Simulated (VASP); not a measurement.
GaP: single point with PBE

The system is GaP, a slab with vacuum.

```xyz
2
Lattice="4.0030 0.0000 0.0000 -2.0015 3.4667 0.0000 0.0000 0.0000 28.0000" Properties=species:S:1:pos:R:3 pbc="T T T"
Ga    0.0000    2.3111   14.2855
P     2.0015    1.1556   13.7145
```

```yaml
Program: VASP 6.6.1
Task: single point
Functional: PBE
Potentials_or_basis: VASP PAW PBE potentials, release 64 (Ga_d, P)
Cutoff: 400 eV
k_mesh: 9 × 9 × 1
Occupations: gaussian, width 0.02 eV
Spin: no spin polarisation
Dipole_correction: yes
Further_INCAR_settings: ALGO = Normal; EDIFF = 1e-06; NBANDS = 16; NELMDL = -8
```

The largest force is 0.511 eV/Å and the band gap on the k mesh is 1.41 eV (least direct gap 1.63 eV).

Forces on the atoms (eV/Å):
```
Ga   0.000  0.000 -0.511
P    0.000  0.000  0.511
```

Levels at points of the mesh, in eV from the valence-band top:
```tsv
k point	band 6	band 7	band 8	band 9	band 10	band 11	band 12	band 13
(0.00, 0.00, 0.00)	-10.46	-2.27	-0.23	-0.23	1.41	3.47	4.92	4.92
```

It took 2.2 min on 1 thread of Intel(R) Xeon(R) Processor (Emerald Rapids), with other jobs on the host, peak memory 0.39 GiB.
